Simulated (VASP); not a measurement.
# Ba2Tl5V3O12 (P-3m1) in VASP: a series of runs

Ba2Tl5V3O12 is run at these levels: PBEsol, PBE; tasks: single point.

All numbers are computed with VASP 6.6.1; they aren't measurements. Logs are shortened: lines on timing, memory, paths and dates and some standing lists are left out, and cuts for length are marked.

**1. The cell of the first run**

The structure is trigonal, space group P-3m1 (No. 164). Conventional cell: a = 7.998 Å, b = 7.998 Å, c = 6.766 Å, α = 90.00°, β = 90.00°, γ = 120.00°. Within 3.6 Å of Ba (site symmetry 3m) lie 6 O at 2.74 Å and 2 Ba at 3.22 to 3.55 Å. Within 2.4 Å of V (site symmetry 2/m) lie 4 O at 1.81 Å. Tl (site symmetry 2/m) has 4 O at 2.47 Å and 2 Tl at 2.95 Å and 2 V at 3.38 Å within 3.4 Å. Tl (site symmetry 3m) has 6 O at 2.69 Å and 3 V at 2.78 Å and 3 Tl at 2.95 Å within 3.5 Å. Within 2.8 Å of O (site symmetry 1) lie 1 V at 1.81 Å and 2 Tl at 2.47 to 2.69 Å and 4 O at 2.56 to 2.78 Å and 1 Ba at 2.74 Å.

**2. Single point, PBEsol, collinear spin, ferromagnetic start**

INCAR

```
SYSTEM = Ba2Tl5V3O12
ALGO = Normal
EDIFF = 1E-6
ENCUT = 520
GGA = PS
ISIF = 2
ISMEAR = -1
ISPIN = 2
KPAR = 4
LASPH = .TRUE.
LCHARG = .FALSE.
LMAXMIX = 4
LORBIT = 11
LREAL = Auto
LWAVE = .FALSE.
MAGMOM = 0 0 2 2 2 0 0 0 0 0 0 0 0 0 0 0 0 0 0 0 0 0
NBANDS = 119
NELM = 150
PREC = Accurate
SIGMA = 0.05
```

KPOINTS

```
k-points
0
G
  3 3 3
  0 0 0
```

POSCAR

```
Ba2Tl5V3O12
1.0
    7.9981184214      0.0000028315      0.0000000000
   -3.9990616629      6.9265723197      0.0000000000
    0.0000000000      0.0000000000      6.7657616247
Ba V Tl O
2 3 5 12
Direct
    0.0000000000      0.0000000000      0.2379349920
    0.0000000000      0.0000000000      0.7620650080
    0.5000000000      0.0000000000      0.0000000000
    0.0000000000      0.5000000000      0.0000000000
    0.5000000000      0.5000000000      0.0000000000
    0.5000000000      0.0000000000      0.5000000000
    0.0000000000      0.5000000000      0.5000000000
    0.5000000000      0.5000000000      0.5000000000
    0.3333333333      0.6666666667      0.2285238725
    0.6666666667      0.3333333333      0.7714761275
    0.3368752305      0.3420917559      0.8111530548
    0.6579082441      0.9947834746      0.8111530548
    0.0052165254      0.6631247695      0.8111530548
    0.3420917559      0.3368752305      0.1888469452
    0.9947834746      0.6579082441      0.1888469452
    0.6631247695      0.0052165254      0.1888469452
    0.6631247695      0.6579082441      0.1888469452
    0.3420917559      0.0052165254      0.1888469452
    0.9947834746      0.3368752305      0.1888469452
    0.6579082441      0.6631247695      0.8111530548
    0.0052165254      0.3420917559      0.8111530548
    0.3368752305      0.9947834746      0.8111530548
```

Potentials or basis: VASP PAW PBE potentials, release 64 (Ba_sv, V_sv, Tl_d, O).

Run with:

```bash
cat potpaw_PBE.64/Ba_sv/POTCAR potpaw_PBE.64/V_sv/POTCAR potpaw_PBE.64/Tl_d/POTCAR potpaw_PBE.64/O/POTCAR > POTCAR
mpirun -np 4 vasp_std > vasp.out
```

OUTCAR:

```text
SYSTEM = Ba2Tl5V3O12
   EDIFF = 1E-6
   ENCUT = 520
   GGA = PS
   ISIF = 2
   ISMEAR = -1
   ISPIN = 2
   LASPH = .TRUE.
   LORBIT = 11
   LREAL = Auto
   NELM = 150
   PREC = Accurate

 ion  position               nearest neighbor table
   1  0.000  0.000  0.238-  18 2.74  16 2.74  14 2.74  17 2.74  19 2.74  15 2.74   2 3.22   2 3.55
                             6 4.37   6 4.37   8 4.37   8 4.37   7 4.37   7 4.37
   2  0.000  0.000  0.762-  12 2.74  22 2.74  20 2.74  11 2.74  13 2.74  21 2.74   1 3.22   1 3.55
                             6 4.37   6 4.37   8 4.37   8 4.37   7 4.37   7 4.37
   3  0.500  0.000  0.000-  16 1.81  22 1.81  18 1.81  12 1.81   9 2.78  10 2.78   6 3.38   6 3.38

   4  0.000  0.500  0.000-  15 1.81  21 1.81  19 1.81  13 1.81   9 2.78  10 2.78   7 3.38   7 3.38

   5  0.500  0.500  0.000-  11 1.81  17 1.81  14 1.81  20 1.81   9 2.78  10 2.78   8 3.38   8 3.38

   6  0.500  0.000  0.500-  16 2.47  22 2.47  18 2.47  12 2.47   9 2.95  10 2.95   3 3.38   3 3.38
                             7 4.00   7 4.00   8 4.00   8 4.00   1 4.37   1 4.37   2 4.37   2 4.37
   7  0.000  0.500  0.500-  15 2.47  21 2.47  19 2.47  13 2.47   9 2.95  10 2.95   4 3.38   4 3.38
                             8 4.00   8 4.00   6 4.00   6 4.00   1 4.37   2 4.37   1 4.37   2 4.37
   8  0.500  0.500  0.500-  11 2.47  17 2.47  14 2.47  20 2.47   9 2.95  10 2.95   5 3.38   5 3.38
                             7 4.00   7 4.00   6 4.00   6 4.00   1 4.37   2 4.37   1 4.37   2 4.37
   9  0.333  0.667  0.229-  15 2.69  18 2.69  19 2.69  16 2.69  17 2.69  14 2.69   4 2.78   3 2.78
                             5 2.78   7 2.95   6 2.95   8 2.95
  10  0.667  0.333  0.771-  21 2.69  12 2.69  13 2.69  22 2.69  11 2.69  20 2.69   4 2.78   3 2.78
                             5 2.78   7 2.95   6 2.95   8 2.95
  11  0.337  0.342  0.811-   5 1.81   8 2.47  10 2.69   2 2.74
  12  0.658  0.995  0.811-   3 1.81   6 2.47  10 2.69   2 2.74
  13  0.005  0.663  0.811-   4 1.81   7 2.47  10 2.69   2 2.74
  14  0.342  0.337  0.189-   5 1.81   8 2.47   9 2.69   1 2.74
  15  0.995  0.658  0.189-   4 1.81   7 2.47   9 2.69   1 2.74
  16  0.663  0.005  0.189-   3 1.81   6 2.47   9 2.69   1 2.74
  17  0.663  0.658  0.189-   5 1.81   8 2.47   9 2.69   1 2.74
  18  0.342  0.005  0.189-   3 1.81   6 2.47   9 2.69   1 2.74
  19  0.995  0.337  0.189-   4 1.81   7 2.47   9 2.69   1 2.74
  20  0.658  0.663  0.811-   5 1.81   8 2.47  10 2.69   2 2.74
  21  0.005  0.342  0.811-   4 1.81   7 2.47  10 2.69   2 2.74
  22  0.337  0.995  0.811-   3 1.81   6 2.47  10 2.69   2 2.74

  LATTYP: Found a hexagonal cell.
 ALAT       =     7.9981184214
 C/A-ratio  =     0.8459191610

  Lattice vectors:

 A1 = (   7.9981184214,   0.0000028315,   0.0000000000)
 A2 = (  -3.9990616629,   6.9265723197,   0.0000000000)
 A3 = (   0.0000000000,   0.0000000000,   6.7657616247)

Analysis of symmetry for initial positions (statically):
=====================================================================
 Subroutine PRICEL returns:
 Original cell was already a primitive cell.

 Routine SETGRP: Setting up the symmetry group for a
 hexagonal supercell.

 Subroutine GETGRP returns: Found 12 space group operations
 (whereof 12 operations were pure point group operations)
 out of a pool of 24 trial point group operations.

The static configuration has the point symmetry D_3d.

Analysis of symmetry for dynamics (positions and initial velocities):
=====================================================================
 Subroutine PRICEL returns:
 Original cell was already a primitive cell.

 Routine SETGRP: Setting up the symmetry group for a
 hexagonal supercell.

 Subroutine GETGRP returns: Found 12 space group operations
 (whereof 12 operations were pure point group operations)
 out of a pool of 24 trial point group operations.

The dynamic configuration has the point symmetry D_3d.

Analysis of structural, dynamic, and magnetic symmetry:
=====================================================================
 Subroutine PRICEL returns:
 Original cell was already a primitive cell.

 Routine SETGRP: Setting up the symmetry group for a
 hexagonal supercell.

 Subroutine GETGRP returns: Found 12 space group operations
 (whereof 12 operations were pure point group operations)
 out of a pool of 24 trial point group operations.

The overall configuration has the point symmetry D_3d.

 Subroutine INISYM returns: Found 12 space group operations
 (whereof 12 operations are pure point group operations),
 and found     1 'primitive' translations

[... 110 lines left out ...]
   ISPIN  =      2    spin polarized calculation?
   LNONCOLLINEAR =      F non collinear calculations
   LSORBIT =      F    spin-orbit coupling
   LASPH  =      T    aspherical Exc in radial PAW
   ENCUT  =  520.0 eV  38.22 Ry    6.18 a.u.  14.87 14.87 12.58*2*pi/ulx,y,z
   NELM   =    150;   NELMIN=  2; NELMDL= -5     # of ELM steps
   EDIFF  = 0.1E-05   stopping-criterion for ELM
   LREAL  =      T    real-space projection
   EDIFFG = 0.1E-04   stopping-criterion for IOM
   NSW    =      0    number of steps for IOM
   IBRION =     -1    ionic relax: 0-MD 1-quasi-New 2-CG
   NFREE  =      0    steps in history (QN), initial steepest desc. (CG)
   ISIF   =      2    stress and relaxation
   ISYM   =      2    0-nonsym 1-usesym 2-fastsym
   POTIM  = 0.5000    time-step for ionic-motion
   TEBEG  =    0.0;   TEEND  =   0.0 temperature during run
   PSTRESS=    0.0 pullay stress
   NELECT =     196.0000    total number of electrons
   NUPDOWN=      -1.0000    fix difference up-down
   EMIN   =  10.00;   EMAX   =-10.00  energy-range for DOS
   EFERMI =   0.00;   METHOD = LEGACY
   ISMEAR =    -1;   SIGMA  =   0.05  broadening in eV -4-tet -1-fermi 0-gaus
   EFERMI_NEDOS =   21; number of points for ismear=-14 and -15
   IALGO  =     38    algorithm
   IMIX   =      4    mixing-type and parameters
     AMIX     =   0.40;   BMIX     =  1.00
     AMIX_MAG =   1.60;   BMIX_MAG =  1.00
  volume/ion in A,a.u.               =      17.04       114.97
  Fermi-wavevector in a.u.,A,eV,Ry     =   1.318922  2.492402 23.668095  1.739556
  Thomas-Fermi vector in A             =   2.448857
   LORBIT       =     11    0 simple, 1 ext, 2 COOP (PROOUT), +10 PAW based schemes
   GGA     = PS    functional components
   LHFCALC =     F    Hartree Fock is set to
   AEXX    =    0.0000 exact exchange contribution
   IVDW    =     0    specifies the selected vdW correction
   LEPSILON=     F    determine dielectric tensor
   LRPA    =     F    only Hartree local field effects (RPA)
 spin polarized calculation
  energy-cutoff  :      520.00
  volume of cell :      374.82
 maximum number of plane-waves:     10147
 NGX is ok and might be reduce to    60

 number of electron     195.9999969 magnetization      -0.0003108

 number of electron     195.9999969 magnetization       0.0001782

 Free energy of the ion-electron system (eV)
  ---------------------------------------------------
  ext. energy  EPLUGINS =         0.00000000
  ---------------------------------------------------
  free energy    TOTEN  =      -135.54875641 eV

  energy without entropy =     -135.48450976  energy(sigma->0) =     -135.51663308

 E-fermi :   4.0952     XC(G=0): -10.2195

 val. band max:        4.0865836480   @ k =   0.3333   0.3333   0.3333
 cond. band min:       4.1435054891   @ k =   0.0000   0.3333   0.3333
 fundamental gap:      0.0569218411
 Fermi energy:         4.0951897946

 spin component 1

 k-point     1 :       0.0000    0.0000    0.0000
  band No.  band energies     occupation
      1     -60.7300      1.00000
      2     -60.7297      1.00000
      3     -60.7297      1.00000
      4     -34.7724      1.00000
      5     -34.7699      1.00000
      6     -34.7699      1.00000
[... 780 lines left out ...]
    109       5.9950      0.00000
    110       5.9950      0.00000
 Fermi energy:         4.0951897946

 spin component 2

 k-point     1 :       0.0000    0.0000    0.0000
  band No.  band energies     occupation
      1     -60.7300      1.00000
      2     -60.7297      1.00000
      3     -60.7297      1.00000
      4     -34.7724      1.00000
      5     -34.7698      1.00000
      6     -34.7698      1.00000
[... 780 lines left out ...]
    109       5.9950      0.00000
    110       5.9950      0.00000
 [bands above 110 left out]

------------------------ aborting loop because EDIFF is reached ----------------------------------------

  FORCE on cell =-STRESS in cart. coord.  units (eV):
  Direction    XX          YY          ZZ          XY          YZ          ZX
  --------------------------------------------------------------------------------------
  -------------------------------------------------------------------------------------
  Total        1.7948457      1.7948457      1.4286638     -0.0000000     -0.0000000      0.0000000
  in kB        7.6721081      7.6721081      6.1068556     -0.0000000     -0.0000000      0.0000000
  external PRESSURE =       7.1503573 kB  Pullay stress =       0.0000000 kB

 VOLUME and BASIS-vectors are now :
 -----------------------------------------------------------------------------
  energy-cutoff  :      520.00
  volume of cell :      374.82
      direct lattice vectors                 reciprocal lattice vectors
     7.998118421  0.000002831  0.000000000     0.125029381  0.072185806  0.000000000
    -3.999061663  6.926572320  0.000000000    -0.000000051  0.144371523  0.000000000
     0.000000000  0.000000000  6.765761625     0.000000000  0.000000000  0.147803020

 POSITION                                       TOTAL-FORCE (eV/Angst)
 -----------------------------------------------------------------------------------
      0.00000      0.00000      1.60981         0.000000      0.000000      0.138039
      0.00000      0.00000      5.15595        -0.000000      0.000000     -0.138039
      3.99906      0.00000      0.00000         0.000000      0.000000      0.000000
     -1.99953      3.46329      0.00000         0.000000      0.000000      0.000000
      1.99953      3.46329      0.00000         0.000000      0.000000      0.000000
      3.99906      0.00000      3.38288        -0.000000      0.000000      0.000000
[... 14 lines left out ...]
     -1.32632      2.36952      5.48807         0.001266      0.008684     -0.044289
     -1.28383      6.89044      5.48807         0.006888     -0.005439     -0.044289
 -----------------------------------------------------------------------------------
    total drift:                                0.000000     -0.000000     -0.000000

  FREE ENERGIE OF THE ION-ELECTRON SYSTEM (eV)
  ---------------------------------------------------
  free  energy   TOTEN  =      -135.5487564101 eV

  energy  without entropy=     -135.4845097573  energy(sigma->0) =     -135.51663308

 total charge

# of ion       s       p       d       tot
------------------------------------------
    1        1.992   5.599   0.289   7.880
    2        1.992   5.599   0.289   7.880
    3        2.306   6.410   3.040  11.756
    4        2.306   6.410   3.040  11.756
    5        2.306   6.410   3.040  11.756
    6        1.070   0.353   9.718  11.141
[... 14 lines left out ...]
   21        1.585   3.339   0.000   4.925
   22        1.585   3.339   0.000   4.925
--------------------------------------------------
tot         35.346  72.570  58.226 166.141

 magnetization (x)

# of ion       s       p       d       tot
------------------------------------------
    1        0.000   0.000   0.000   0.000
    2        0.000   0.000   0.000   0.000
    3        0.000  -0.000   0.000   0.000
    4        0.000  -0.000   0.000   0.000
    5        0.000  -0.000   0.000   0.000
    6        0.000   0.000   0.000   0.000
[... 14 lines left out ...]
   21       -0.000  -0.000   0.000  -0.000
   22       -0.000  -0.000   0.000  -0.000
--------------------------------------------------
tot          0.000  -0.000   0.000   0.000
```

It took 7.3 min on 4 MPI ranks of Intel Xeon Platinum 8559C (Emerald Rapids), shared host; peak memory 0.82 GiB.

Results:

```yaml
Free_energy: -135.5488 eV
Pressure: 0.7 GPa
Largest_force: 0.138 eV/Å
Band_gap_on_the_k_mesh: zero (filled and empty bands overlap)
Net_moment: 0.00 μB per cell
Valence_electrons_inside_the_program's_atomic_spheres: Ba 7.88; V 11.76; Tl 11.14, 11.30 (each value once); O 4.92
```

Forces in eV/Å, atoms in the order of the input:
```
Ba   0.000  0.000  0.138
Ba   0.000  0.000 -0.138
V    0.000  0.000  0.000
V    0.000  0.000  0.000
V    0.000  0.000  0.000
Tl   0.000  0.000  0.000
Tl   0.000  0.000  0.000
Tl   0.000  0.000  0.000
Tl   0.000  0.000  0.004
Tl   0.000  0.000 -0.004
O   -0.001  0.009 -0.044
O   -0.007 -0.005 -0.044
O    0.008 -0.003 -0.044
O    0.008  0.003  0.044
O   -0.001 -0.009  0.044
O   -0.007  0.005  0.044
O    0.001 -0.009  0.044
O    0.007  0.005  0.044
O   -0.008  0.003  0.044
O   -0.008 -0.003 -0.044
O    0.001  0.009 -0.044
O    0.007 -0.005 -0.044
```

Caveat: the moments typed at the start vanished in this run; the PAW data sets were made with another functional, which shifts forces and pressure a little; spin-orbit coupling is left out, which moves the levels of the heavy elements; semilocal functionals often make such compounds metallic where correlation or magnetic order opens a gap, which also shifts bond lengths.

**3. Single point, PBE, collinear spin, ferromagnetic start (17.03 Å³/atom)**

INCAR

```
PREC = Accurate
ENCUT = 520
EDIFF = 1E-6
ISMEAR = -1
SIGMA = 0.05
LREAL = Auto
LASPH = T
NELM = 150
ALGO = Normal
ISIF = 2
LWAVE = F
LCHARG = T
ISPIN = 2
MAGMOM = 0 0 2 2 2 0 0 0 0 0 0 0 0 0 0 0 0 0 0 0 0 0
LORBIT = 11
LMAXMIX = 4
GGA = PE
LVHAR = T
NBANDS = 119
KPAR = 4
```

KPOINTS

```
regular mesh
0
Gamma
  3 3 3
```

POSCAR

```
Ba2Tl5V3O12
1.0
    7.9877508435      0.0000000000      0.0000000000
   -3.9938803197      6.9176019991      0.0000000000
    0.0000000000      0.0000000000      6.7799897425
Ba V Tl O
2 3 5 12
Direct
    0.0000000000      0.0000000000      0.2355200000
    0.0000000000      0.0000000000      0.7644800000
    0.5000000000      0.0000000000      0.0000000000
    0.0000000000      0.5000000000      0.0000000000
    0.5000000000      0.5000000000      0.0000000000
    0.5000000000      0.0000000000      0.5000000000
    0.0000000000      0.5000000000      0.5000000000
    0.5000000000      0.5000000000      0.5000000000
    0.3333300000      0.6666700000      0.2248900000
    0.6666700000      0.3333300000      0.7751100000
    0.3389000000      0.3433400000      0.8144400000
    0.6566600000      0.9955600000      0.8144400000
    0.0044400000      0.6611000000      0.8144400000
    0.3433400000      0.3389000000      0.1855600000
    0.9955600000      0.6566600000      0.1855600000
    0.6611000000      0.0044400000      0.1855600000
    0.6611000000      0.6566600000      0.1855600000
    0.3433400000      0.0044400000      0.1855600000
    0.9955600000      0.3389000000      0.1855600000
    0.6566600000      0.6611000000      0.8144400000
    0.0044400000      0.3433400000      0.8144400000
    0.3389000000      0.9955600000      0.8144400000
```

Potentials or basis: VASP PAW PBE potentials, release 64 (Ba_sv, V_sv, Tl_d, O).

Run with:

```bash
cat potpaw_PBE.64/Ba_sv/POTCAR potpaw_PBE.64/V_sv/POTCAR potpaw_PBE.64/Tl_d/POTCAR potpaw_PBE.64/O/POTCAR > POTCAR
mpirun -np 4 vasp_std > vasp.out
```

It took 12 min on 4 MPI ranks of Intel Xeon Platinum 8375C at 2.90GHz (Ice Lake), shared host; peak memory 0.97 GiB.

The run converged. Its results:

```
Free energy                                           : -127.0453 eV
Pressure                                              : 7.2 GPa
Largest force                                         : 0.984 eV/Å
Band gap on the k mesh                                : zero (filled and empty bands overlap)
Net moment                                            : 0.00 μB per cell
Valence electrons inside the program's atomic spheres : Ba 7.89; V 11.84; Tl 11.15, 11.30 (each value once); O 4.96
```

Forces in eV/Å, atoms in the order of the input:
```
Ba   0.000  0.000  0.389
Ba   0.000  0.000 -0.389
V    0.000  0.000  0.000
V    0.000  0.000  0.000
V    0.000  0.000  0.000
Tl   0.000  0.000  0.000
Tl   0.000  0.000  0.000
Tl   0.000  0.000  0.000
Tl   0.000  0.000  0.104
Tl   0.000  0.000 -0.104
O   -0.459 -0.565 -0.662
O    0.719 -0.116 -0.662
O   -0.259  0.680 -0.662
O   -0.259 -0.680  0.662
O   -0.459  0.565  0.662
O    0.719  0.116  0.662
O    0.459  0.565  0.662
O   -0.719  0.116  0.662
O    0.259 -0.680  0.662
O    0.259  0.680 -0.662
O    0.459 -0.565 -0.662
O   -0.719 -0.116 -0.662
```

Stress tensor (GPa, compression positive):
```
6.43 0.00 0.00
0.00 6.43 0.00
0.00 0.00 8.73
```

Levels at points of the mesh, in eV from the Fermi level:
Spin up:
```
           k point  band 93  band 94  band 95  band 96  band 97  band 98  band 99  band 100  band 101  band 102
(0.00, 0.00, 0.00)    -1.43    -1.10    -0.88    -0.88    -0.76    -0.50    -0.13      0.54      0.54      0.68
```
Spin down:
```
           k point  band 95  band 96  band 97  band 98  band 99  band 100
(0.00, 0.00, 0.00)    -0.88    -0.88    -0.76    -0.50    -0.13      0.54
```

Caveat: the cell stands under pressure; the moments typed at the start vanished in this run; spin-orbit coupling is left out, which moves the levels of the heavy elements; semilocal functionals often make such compounds metallic where correlation or magnetic order opens a gap, which also shifts bond lengths. With open d or f shells a metallic result of PBE can be an artefact of self-interaction; +U or a hybrid may open a gap.

The gap in the log of VASP goes by the Fermi energy; the results here count the filled bands.